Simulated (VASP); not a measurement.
# MgSi7O16 (a cell with a defect) in VASP: further runs

The runs below take MgSi7O16 (a cell with a defect) through single point, with PBE, r2SCAN.

Program: VASP 6.6.1. These are calculated values, not measurements. Logs are shortened: lines on timing, memory, paths and dates and some standing lists are left out, and cuts for length are marked.

## (1) The cell of the first run

The cell holds a defect, 24 atoms: a = 8.726 Å, b = 8.726 Å, c = 7.186 Å, α = 65.69°, β = 65.69°, γ = 48.63°.

## (2) Single point, PBE

INCAR

```
SYSTEM = MgSi7O16
PREC = Accurate ; ENCUT = 520
EDIFF = 1E-6 ; ISMEAR = -1
SIGMA = 0.01 ; LREAL = .FALSE.
LASPH = .TRUE. ; NELM = 120
ALGO = Normal ; ISIF = 2
LWAVE = .FALSE. ; LCHARG = .FALSE.
GGA = PE ; NBANDS = 81
NELECT = 128.0 ; GGA_COMPAT = .FALSE.
```

KPOINTS

```
Automatic mesh
0
G
  1 1 1
  0 0 0
```

POSCAR

```
MgSi7O16
1.0
    0.0000000000      5.0813926894      7.0944098913
    5.0813926894      0.0000000000      7.0944098913
    5.0813926894      5.0813926894      0.0000000000
Si Mg O
7 1 16
Direct
    0.2541065649      0.2508762398      0.4478744941
    0.7447094214      0.7517843697      0.9520497077
    0.0567768646      0.6918346760      0.1413613244
    0.5870798497      0.1639526420      0.6109625075
    0.4120758490      0.8380932087      0.3611718036
    0.9419328263      0.3106419536      0.8895990318
   -0.0004969237      0.0009024348      0.3050786798
    0.4992842615      0.5012848454      0.7899483695
    0.1294158920      0.2251483603      0.6851484071
    0.5396318294      0.7831637295      0.1265128298
    0.4552381408      0.3262465368      0.7543331744
    0.9463135631      0.8653232986      0.2789310289
    0.4586265277      0.2203872094      0.4489470966
    0.8689731333      0.7785479023      1.0383966540
    0.2033821555      0.8477130285      0.4100546699
    0.7442265679      0.3352354538      0.8994808921
    0.0527888692      0.1357290940      0.0894897614
    0.5445823840      0.6747192756      0.5342838052
    0.3270221680      0.0785001096      0.3357358034
    0.8986885721      0.5235713417      0.8948151791
    0.2542850750      0.6680119988      0.9782550816
    0.7957092610      0.1544247256      0.4606102226
    0.1004912092      0.4780456641      0.3147563191
    0.6723463336      0.9230250882      0.7396423589
```

Potentials or basis: VASP PAW PBE potentials, release 64 (Si, Mg, O).

Launch:

```console
$ cat potpaw_PBE.64/Si/POTCAR potpaw_PBE.64/Mg/POTCAR potpaw_PBE.64/O/POTCAR > POTCAR
$ mpirun -np 1 vasp_gam > vasp.out
```

OUTCAR:

```text
SYSTEM = MgSi7O16
   PREC = Accurate
   ENCUT = 520
   EDIFF = 1E-6
   ISMEAR = -1
   LREAL = .FALSE.
   LASPH = .TRUE.
   NELM = 120
   ISIF = 2
   GGA = PE
   NELECT = 128.0

 ion  position               nearest neighbor table
   1  0.254  0.251  0.448-   9 1.62  23 1.62  19 1.62  13 1.62   4 3.09   5 3.14
   2  0.745  0.752  0.952-  20 1.62  14 1.62  24 1.62  10 1.62   5 3.09   4 3.13
   3  0.057  0.692  0.141-  21 1.57  14 1.64  23 1.65  12 1.65   7 3.04   8 3.32
   4  0.587  0.164  0.611-  11 1.57  24 1.65  13 1.65  22 1.66   7 3.02   1 3.09   2 3.13   8 3.20

   5  0.412  0.838  0.361-  18 1.57  19 1.65  10 1.65  15 1.66   7 3.02   2 3.09   1 3.14   8 3.20
[... 8 lines left out ...]
  11  0.455  0.326  0.754-   4 1.57   8 1.93
  12  0.946  0.865  0.279-   7 1.62   3 1.65
  13  0.459  0.220  0.449-   1 1.62   4 1.65
  14  0.869  0.779  0.038-   2 1.62   3 1.64
[... 8 lines left out ...]
  23  0.100  0.478  0.315-   1 1.62   3 1.65
  24  0.672  0.923  0.740-   2 1.62   4 1.65

  LATTYP: Found a body centered tetragonal cell.
 ALAT       =     7.1861744571
 C/A-ratio  =     1.9744608021

  Lattice vectors:

 A1 = (  -5.0813926894,   0.0000000000,   7.0944098913)
 A2 = (   5.0813926894,   0.0000000000,   7.0944098913)
 A3 = (   0.0000000000,   5.0813926894,  -7.0944098913)

Analysis of symmetry for initial positions (statically):
=====================================================================
 Subroutine PRICEL returns:
 Original cell was already a primitive cell.

 Routine SETGRP: Setting up the symmetry group for a
 body centered tetragonal supercell.

 Subroutine GETGRP returns: Found  1 space group operations
 (whereof  1 operations were pure point group operations)
 out of a pool of 16 trial point group operations.

The static configuration has the point symmetry C_1 .

Analysis of symmetry for dynamics (positions and initial velocities):
=====================================================================
 Subroutine PRICEL returns:
 Original cell was already a primitive cell.

 Routine SETGRP: Setting up the symmetry group for a
 body centered tetragonal supercell.

 Subroutine GETGRP returns: Found  1 space group operations
 (whereof  1 operations were pure point group operations)
 out of a pool of 16 trial point group operations.

The dynamic configuration has the point symmetry C_1 .

 Subroutine INISYM returns: Found  1 space group operations
 (whereof  1 operations are pure point group operations),
 and found     1 'primitive' translations

[... 119 lines left out ...]
   NFREE  =      0    steps in history (QN), initial steepest desc. (CG)
   ISIF   =      2    stress and relaxation
   ISYM   =      2    0-nonsym 1-usesym 2-fastsym
   POTIM  = 0.5000    time-step for ionic-motion
   TEBEG  =    0.0;   TEEND  =   0.0 temperature during run
   PSTRESS=    0.0 pullay stress
   NELECT =     128.0000    total number of electrons
   NUPDOWN=      -1.0000    fix difference up-down
   EMIN   =  10.00;   EMAX   =-10.00  energy-range for DOS
   EFERMI =   0.00;   METHOD = LEGACY
   ISMEAR =    -1;   SIGMA  =   0.01  broadening in eV -4-tet -1-fermi 0-gaus
   EFERMI_NEDOS =   21; number of points for ismear=-14 and -15
   IALGO  =     38    algorithm
   IMIX   =      4    mixing-type and parameters
     AMIX     =   0.40;   BMIX     =  1.00
     AMIX_MAG =   1.60;   BMIX_MAG =  1.00
  volume/ion in A,a.u.               =      15.27       103.01
  Fermi-wavevector in a.u.,A,eV,Ry     =   1.153031  2.178912 18.088672  1.329480
  Thomas-Fermi vector in A             =   2.289678
   LORBIT       =      0    0 simple, 1 ext, 2 COOP (PROOUT), +10 PAW based schemes
   GGA     = PE    functional components
   LHFCALC =     F    Hartree Fock is set to
   AEXX    =    0.0000 exact exchange contribution
   IVDW    =     0    specifies the selected vdW correction
   LEPSILON=     F    determine dielectric tensor
   LRPA    =     F    only Hartree local field effects (RPA)
 non-spin polarized calculation
  energy-cutoff  :      520.00
  volume of cell :      366.36
 maximum number of plane-waves:      4932
 NGX is ok and might be reduce to    70

 number of electron     128.0000000 magnetization

 Free energy of the ion-electron system (eV)
  ---------------------------------------------------
  ext. energy  EPLUGINS =         0.00000000
  ---------------------------------------------------
  free energy    TOTEN  =      -179.71522699 eV

  energy without entropy =     -179.71522699  energy(sigma->0) =     -179.71522699

 E-fermi :   0.4596     XC(G=0):  -8.2483

 val. band max:        0.1229272474   @ k =   0.0000   0.0000   0.0000
 cond. band min:       4.9555160635   @ k =   0.0000   0.0000   0.0000
 fundamental gap:      4.8325888161
 Fermi energy:         0.4595990791

 k-point     1 :       0.0000    0.0000    0.0000
  band No.  band energies     occupation
      1     -19.8308      2.00000
      2     -19.1038      2.00000
      3     -19.1024      2.00000
      4     -18.8935      2.00000
      5     -18.8517      2.00000
      6     -18.8325      2.00000
[... 68 lines left out ...]
     75       8.9093      0.00000
     76       9.0743      0.00000
 [bands above 76 left out]

------------------------ aborting loop because EDIFF is reached ----------------------------------------

  FORCE on cell =-STRESS in cart. coord.  units (eV):
  Direction    XX          YY          ZZ          XY          YZ          ZX
  --------------------------------------------------------------------------------------
  -------------------------------------------------------------------------------------
  Total       16.6546607     16.6263411     16.1928603      0.0286355      0.1725486     -0.1965966
  in kB       72.8340705     72.7102235     70.8145274      0.1252285      0.7545886     -0.8597554
  external PRESSURE =      72.1196072 kB  Pullay stress =       0.0000000 kB

 VOLUME and BASIS-vectors are now :
 -----------------------------------------------------------------------------
  energy-cutoff  :      520.00
  volume of cell :      366.36
      direct lattice vectors                 reciprocal lattice vectors
     0.000000000  5.081392689  7.094409891    -0.098398221  0.098398221  0.070478025
     5.081392689  0.000000000  7.094409891     0.098398221 -0.098398221  0.070478025
     5.081392689  5.081392689  0.000000000     0.098398221  0.098398221 -0.070478025

 POSITION                                       TOTAL-FORCE (eV/Angst)
 -----------------------------------------------------------------------------------
      3.55063      3.56704      3.58256        -0.011037     -0.017618      0.002767
      8.65785      8.62190     10.61674        -0.017069     -0.005101      0.000698
      4.23380      1.00682      5.31096         0.028994     -0.042317     -0.060263
      3.93765      6.08772      5.32813        -0.044909     -0.039568     -0.003939
      6.09394      3.92917      8.86921        -0.044627     -0.042887     -0.003069
      6.09890      9.30673      8.88628        -0.034079      0.028244      0.064252
[... 16 lines left out ...]
      4.02854      2.11004      4.10438        -0.002769      0.016814      0.005106
      8.44867      7.17487     11.31822         0.004397      0.019109     -0.004571
 -----------------------------------------------------------------------------------
    total drift:                                0.000138      0.000510     -0.000653

  FREE ENERGIE OF THE ION-ELECTRON SYSTEM (eV)
  ---------------------------------------------------
  free  energy   TOTEN  =      -179.7152269948 eV

  energy  without entropy=     -179.7152269948  energy(sigma->0) =     -179.71522699
```

OSZICAR:

```text
N       E                     dE             d eps       ncg     rms          rms(c)
DAV:   1     0.124308238004E+04    0.12431E+04   -0.73571E+04   162   0.151E+03
DAV:   2    -0.103761525712E+03   -0.13468E+04   -0.13001E+04   227   0.370E+02
DAV:   3    -0.207467478183E+03   -0.10371E+03   -0.10325E+03   188   0.113E+02
DAV:   4    -0.209406324059E+03   -0.19388E+01   -0.19327E+01   196   0.167E+01
DAV:   5    -0.209446580280E+03   -0.40256E-01   -0.40210E-01   188   0.242E+00    0.404E+01
DAV:   6    -0.179755466254E+03    0.29691E+02   -0.12660E+02   180   0.377E+01    0.185E+01
DAV:   7    -0.179749870381E+03    0.55959E-02   -0.33954E+00   196   0.633E+00    0.733E+00
DAV:   8    -0.179677269962E+03    0.72600E-01   -0.32622E-01   196   0.236E+00    0.275E+00
DAV:   9    -0.179700470486E+03   -0.23201E-01   -0.93398E-02   196   0.168E+00    0.461E-01
DAV:  10    -0.179712231599E+03   -0.11761E-01   -0.28769E-02   188   0.640E-01    0.366E-01
DAV:  11    -0.179715790328E+03   -0.35587E-02   -0.17617E-02   204   0.533E-01    0.223E-01
DAV:  12    -0.179715115919E+03    0.67441E-03   -0.53778E-03   204   0.304E-01    0.485E-02
DAV:  13    -0.179715207357E+03   -0.91438E-04   -0.82252E-04   188   0.104E-01    0.234E-02
DAV:  14    -0.179715218923E+03   -0.11565E-04   -0.35263E-05   196   0.213E-02    0.151E-02
DAV:  15    -0.179715226758E+03   -0.78350E-05   -0.11527E-05   180   0.157E-02    0.840E-03
DAV:  16    -0.179715226995E+03   -0.23709E-06   -0.52472E-06   180   0.995E-03
   1 F= -.17971523E+03 E0= -.17971523E+03  d E =-.169244E-14
```

It took 96 s on 1 thread of Intel Xeon 8481C, shared host; peak memory 0.55 GiB.

Results:

```
Free energy   : -179.7152 eV
Largest force : 0.106 eV/Å
```

Forces on the atoms (eV/Å):
```
Si  -0.011 -0.018  0.003
Si  -0.017 -0.005  0.001
Si   0.029 -0.042 -0.060
Si  -0.045 -0.040 -0.004
Si  -0.045 -0.043 -0.003
Si  -0.034  0.028  0.064
Si   0.018  0.019 -0.010
Mg   0.007  0.004 -0.001
O    0.032  0.003 -0.008
O    0.044  0.010  0.010
O    0.075 -0.002  0.050
O   -0.017 -0.013  0.010
O    0.004  0.027 -0.016
O    0.004  0.038  0.005
O    0.011 -0.006  0.015
O    0.024 -0.078 -0.053
O   -0.001 -0.011 -0.004
O    0.002  0.080 -0.054
O    0.017 -0.003  0.015
O    0.009 -0.010  0.002
O   -0.092  0.018  0.050
O   -0.015  0.007 -0.014
O   -0.003  0.017  0.005
O    0.004  0.019 -0.005
```

Levels at points of the mesh, in eV from the Fermi level:
```csv
k point,band 60,band 61,band 62,band 63,band 64,band 65,band 66,band 67,band 68,band 69
"(0.00, 0.00, 0.00)",-0.72,-0.65,-0.55,-0.48,-0.34,4.50,7.63,7.82,7.86,7.93
```

Caveat: the k points lie up to 0.98 Å⁻¹ apart, too coarse for converged energies, forces and pressures; the cell carries a net charge on a neutralising background, which shifts energy and pressure; the cell is charged against a uniform background, so pressure and absolute levels hang on convention.

## (3) Single point, r2SCAN

POSCAR is that of step 2.

INCAR.step1

```
ALGO = Normal
EDIFF = 1E-5
ENCUT = 580
GGA = PE
GGA_COMPAT = F
ISMEAR = -1
LASPH = T
LCHARG = F
LREAL = F
LWAVE = T
NBANDS = 81
NELECT = 128.0
NELM = 120
PREC = Accurate
SIGMA = 0.01
```

INCAR.step2

```
ALGO = Normal
EDIFF = 1E-6
ENCUT = 580
GGA_COMPAT = F
ISIF = 2
ISMEAR = -1
ISTART = 1
LASPH = T
LCHARG = F
LMIXTAU = T
LREAL = F
LWAVE = F
METAGGA = R2SCAN
NBANDS = 81
NELECT = 128.0
NELM = 120
PREC = Accurate
SIGMA = 0.01
```

KPOINTS

```
Automatic mesh
0
Gamma
  1 1 1
  0.25 0.25 0.25
```

Potentials or basis: VASP PAW PBE potentials, release 64 (Si, Mg, O).

Launch:

```console
$ cat potpaw_PBE.64/Si/POTCAR potpaw_PBE.64/Mg/POTCAR potpaw_PBE.64/O/POTCAR > POTCAR
$ cp INCAR.step1 INCAR
$ mpirun -np 1 vasp_std > vasp.out
$ cp INCAR.step2 INCAR
$ mpirun -np 1 vasp_std > vasp.out
```

It took 14 min on 1 thread of Intel Xeon 8481C, shared host; peak memory 0.7 GiB.

The run converged. Its results:

| Quantity | Value |
| --- | --- |
| Free energy | -227.4847 eV |
| Largest force | 0.377 eV/Å |

Forces on the atoms (eV/Å):
```
Si  -0.037 -0.035 -0.001
Si  -0.034 -0.030  0.003
Si   0.090 -0.052 -0.059
Si  -0.045 -0.036  0.005
Si  -0.041 -0.042 -0.012
Si  -0.045  0.090  0.063
Si   0.045  0.048 -0.009
Mg   0.022  0.021 -0.001
O    0.088 -0.148  0.131
O    0.124  0.209  0.226
O   -0.358  0.019  0.076
O   -0.183  0.077  0.300
O    0.197  0.108 -0.234
O   -0.148  0.097 -0.137
O   -0.011 -0.231  0.291
O   -0.010  0.126  0.308
O    0.095 -0.177 -0.291
O    0.027 -0.353 -0.080
O    0.099  0.222 -0.133
O    0.101 -0.096 -0.200
O    0.110 -0.017 -0.312
O   -0.241 -0.015 -0.290
O   -0.080  0.111  0.210
O    0.234  0.103  0.145
```

Levels at points of the mesh, in eV from the Fermi level:
| k point | band 61 | band 62 | band 63 | band 64 | band 65 | band 66 | band 67 | band 68 |
| --- | --- | --- | --- | --- | --- | --- | --- | --- |
| (0.25, 0.25, 0.25) | -0.69 | -0.54 | -0.49 | -0.34 | 5.50 | 7.75 | 8.10 | 8.35 |

Caveat: the cell carries a net charge on a neutralising background, which shifts energy and pressure; the cell is charged against a uniform background, so pressure and absolute levels hang on convention; the PAW data sets were made with another functional, which shifts forces and pressure a little.
